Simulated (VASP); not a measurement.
Input of a VASP 6.6.1 run:

Contents of INCAR:

```
  PREC = Accurate
  ENCUT = 400
  EDIFF = 1E-6
  ISMEAR = 0
  SIGMA = 0.02
  LREAL = False
  LASPH = True
  NELM = 120
  ALGO = Normal
  ISIF = 2
  LWAVE = False
  LCHARG = True
  LDIPOL = True
  IDIPOL = 3
  DIPOL = 0.5 0.5 0.500
  GGA = PE
  IVDW = 12
  LELF = True
  LVHAR = True
  LVACPOTAV = True
  NBANDS = 12
  GGA_COMPAT = False
  NELMDL = -8
```

The input KPOINTS:

```
Automatic mesh
0
Gamma
  9 9 1
```

File POSCAR:

```
AsP
1.0
    3.2570000000      0.0000000000      0.0000000000
   -1.6285000000      2.8206447401      0.0000000000
    0.0000000000      0.0000000000     28.0000000000
P As
1 1
Direct
    0.3333333333      0.6666666667      0.5151964286
    0.6666666667      0.3333333333      0.4848035714
```

Potentials or basis: VASP PAW PBE potentials, release 64 (P, As).

The run is started by

```sh
$ cat potpaw_PBE.64/P/POTCAR potpaw_PBE.64/As/POTCAR > POTCAR
$ mpirun -np 1 vasp_std > vasp.out
```

Task: Predict the dispersion energy per atom.

Result: -0.240 eV.

Task: Predict the band gap on the k mesh.

Result: Zero (bands 5 and 6 overlap by 0.21 eV).

Task: What does it give for the largest force?

Result: 7.912 eV/Å.

Forces on the atoms (eV/Å):
```
P    0.000  0.000  7.912
As   0.000  0.000 -7.912
```

Time and hardware: the PBE+D3(BJ) single point behind this (2 atoms in its input) needed 83 s of wall time on one MPI rank of Intel Xeon 8259CL. The host was shared with other jobs.
